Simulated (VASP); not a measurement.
A run of VASP 6.6.1 is set up as follows.

The input POSCAR:

```
CdS
1.0
    6.7738172281      0.0000000000      0.0000000000
    0.0000000000      6.7738172281      0.0000000000
    0.0000000000      0.0000000000      6.7738172281
Cd S
8 8
Direct
   -0.0020995547     -0.0019663950     -0.0062345940
    0.0051756637     -0.0035015707      0.5018267966
   -0.0034530013      0.5014878444      0.0027250514
   -0.0005165477      0.4958933622      0.4989244448
    0.4985257036      0.0028292762      0.0030648893
    0.4970823520      0.0025326931      0.5010893984
    0.5000749040      0.5012100099      0.0079885533
    0.5040612826      0.5038305412      0.4950666496
    0.2522000436      0.2497196105      0.2414799433
    0.2473132864      0.2493312032      0.7540953392
    0.2579957417      0.7518739919      0.2529256315
    0.2477842173      0.7381557299      0.7513853458
    0.7577402559      0.2416978411      0.2491893335
    0.7511373320      0.2552200542      0.7475687385
    0.7477295046      0.7448856133      0.2436513925
    0.7421282315      0.7609964701      0.7440971361
```

INCAR.step1

```
ALGO = Normal
EDIFF = 1E-4
ENCUT = 520
GGA = PE
ISMEAR = -1
LASPH = True
LCHARG = False
LREAL = Auto
LWAVE = True
NBANDS = 86
NELM = 100
PREC = Accurate
SIGMA = 0.052
```

Contents of INCAR.step2:

```
ALGO = Normal
EDIFF = 1E-6
ENCUT = 520
ISIF = 2
ISMEAR = -1
ISTART = 1
LASPH = True
LCHARG = True
LELF = True
LMIXTAU = True
LREAL = Auto
LVHAR = True
LWAVE = False
METAGGA = R2SCAN
NBANDS = 86
NELM = 100
PREC = Accurate
SIGMA = 0.052
```

File KPOINTS:

```
k-points
0
Gamma
  2 2 2
```

Potentials or basis: VASP PAW PBE potentials, release 64 (Cd, S).

The run is started by

```console
$ cat potpaw_PBE.64/Cd/POTCAR potpaw_PBE.64/S/POTCAR > POTCAR
$ cp INCAR.step1 INCAR
$ mpirun -np 1 vasp_std > vasp.out
$ cp INCAR.step2 INCAR
$ mpirun -np 1 vasp_std > vasp.out
```

Problem. Predict the largest force.

Solution. 1.160 eV/Å.

Problem. Estimate the pressure.

Solution. 0.8 GPa.

Problem. Estimate the band gap on the k mesh.

Solution. 0.01 eV.

Stress tensor (GPa, compression positive):
```
 0.58  0.00 -0.01
 0.00  1.33 -0.01
-0.01 -0.01  0.56
```

Caveat: the k points lie up to 0.46 Å⁻¹ apart; the smearing spreads over this small gap; the structure was generated, so it needn't be the stable form of CdS; semilocal functionals underestimate gaps, and a narrow one can read as zero; the PAW data sets were made with another functional, which shifts forces and pressure a little. A k mesh can miss the band edges.

Run time: the r2SCAN single point behind this (16 atoms in its input) needed 12 min on one MPI rank of AMD EPYC 9R14 (Zen 4). The host was shared with other jobs.
